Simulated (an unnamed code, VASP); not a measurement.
**Tc12B: VASP beside the unnamed code**

```
CELL_PARAMETERS angstrom
5.48000 0.00000 0.00000
-4.11000 7.11873 0.00000
0.00000 0.00000 4.39496
ATOMIC_POSITIONS crystal
Tc 0.01529 0.99487 0.97668
Tc 0.18455 0.21668 0.48493
Tc 0.01494 0.32414 0.98377
Tc 0.16763 0.53242 0.47587
Tc 0.99268 0.65067 0.00815
Tc 0.17018 0.88641 0.46818
Tc 0.52474 0.00632 0.00208
Tc 0.67747 0.21469 0.49432
Tc 0.50795 0.32204 0.99285
Tc 0.67739 0.54383 0.50126
Tc 0.52264 0.65245 0.01021
Tc 0.70008 0.88834 0.47016
B 0.34633 0.76926 0.73911
```

Alike in both runs: functional PBE; dispersion D3(BJ); k mesh 4 × 3 × 4; occupations fermi-dirac, width 0.1 eV; no spin polarisation.

The unnamed code relaxed the structure, and its values are those at the end. VASP's run is a single point on that final structure, the one shown.

|  | VASP | unnamed code |
| --- | --- | --- |
| version | VASP 6.6.1 | unnamed code |
| potentials or method | VASP PAW PBE potentials, release 64 (Tc_pv, B) | scalar-relativistic, plane waves, PAW |
| plane-wave cutoff (eV) | 520 | 600 |
| valence electrons in the cell | 159 | 183 |

```tsv
	VASP	unnamed code	unnamed code less VASP
rms of the force components (eV/Å)	0.012	0.011	-0.0013
```

VASP's potentials hold 159 valence electrons a cell and the unnamed code's 183, so a difference there can come from the potentials and not from the codes.

Run times:

- unnamed code: 264 s of wall time on 4 threads of an Arm Neoverse V1, started by `dft run input.yaml --threads 4 --pin off --max-ram 10240MiB --backend cpu --events-out ev --progress --plain --runs-dir out`.

Each time is that of a single run on a shared host, so it is rough. The unnamed code's time covers its whole relaxation, of 14 steps. The unnamed code was a development build. These times show the scale of the cost.
